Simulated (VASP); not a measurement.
**Li: relaxation of cell and atoms with PBEsol**

The system is Li.

```
CELL_PARAMETERS angstrom
1.71443 1.71443 1.71443
-1.71443 1.71443 1.71443
-1.71443 -1.71443 1.71443
ATOMIC_POSITIONS crystal
Li 0.00000 0.00000 0.00000
```

| Item | Value |
| --- | --- |
| Program | VASP 6.6.1 |
| Task | relaxation of cell and atoms |
| Functional | PBEsol |
| Potentials or basis | VASP PAW PBE potentials, release 64 (Li_sv) |
| Cutoff | 750 eV |
| k mesh | 9 × 9 × 9 |
| Occupations | methfessel-paxton, width 0.05 eV |
| Spin | no spin polarisation |
| Dipole correction | no |
| Further INCAR settings | ALGO = Normal; EDIFF = 1e-07; IBRION = 2; EDIFFG = -0.01; NSW = 80; ISIF = 3 |

* Pressure after relaxing: -0.1 GPa
* Band gap on the k mesh: zero (an odd number of electrons rules out a gap without spin polarisation)

Final structure:
```yaml
crystal:
  lattice:
    - [1.71443, 1.71443, 1.71443]
    - [-1.71443, 1.71443, 1.71443]
    - [-1.71443, -1.71443, 1.71443]
  atoms:
    - { symbol: Li, position: [0.00000, 0.00000, 0.00000] }
```

Levels at points of the mesh, in eV from the Fermi level:
| k point | band 1 | band 2 | band 3 | band 4 | band 5 |
| --- | --- | --- | --- | --- | --- |
| (0.00, 0.00, 0.00) | -45.84 | -3.52 | 14.74 | 14.74 | 14.74 |

Run time: 6.5 s on 1 thread of Intel Xeon 8481C, on a shared host, peak memory 0.14 GiB.

Caveat: the PAW data sets were made with another functional, which shifts forces and pressure a little.
